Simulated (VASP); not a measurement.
The system is LuAg3.

```
CELL_PARAMETERS angstrom
0.00000 3.38159 3.38159
3.38159 0.00000 3.38159
3.38159 3.38159 0.00000
ATOMIC_POSITIONS crystal
Lu 0.00000 0.00000 0.00000
Ag 0.25000 0.25000 0.25000
Ag 0.75000 0.75000 0.75000
Ag 0.50000 0.50000 0.50000
```

Base run:

| Item | Value |
| --- | --- |
| Program | VASP 6.6.1 |
| Functional | PBEsol |
| Potentials or basis | VASP PAW PBE potentials, release 64 (Lu, Ag) |
| Cutoff | 520 eV |
| k mesh | 7 × 7 × 7, shifted |
| Occupations | fermi-dirac, width 0.2 eV |
| Spin | no spin polarisation |

Its results: band gap on the k mesh zero (bands 29 and 30 overlap by 2.12 eV); pressure -2.3 GPa.

Question: The run is repeated on the same cell with these changes: functional from PBEsol to LDA. What comes out?

Answer: Band gap on the k mesh zero (bands 29 and 30 overlap by 2.08 eV); pressure -6.0 GPa.

LDA binds more tightly than PBEsol, so the same cell stands under less pressure.

Caveats: the PAW data sets were made with another functional, which shifts forces and pressure a little; spin-orbit coupling is left out, which moves the levels of the heavy elements; the cell stands under tension (at least some runs).

Wall time of the runs with 4 atoms in the input: PBEsol single point, 14 min; LDA single point, 15 min. They ran on one MPI rank of Intel Xeon 6975P-C (Granite Rapids). Launch command: `mpirun -np 1 vasp_std > vasp.out`. The times give a sense of scale, and aren't a controlled comparison. The hosts were shared with other jobs, which can slow a run.
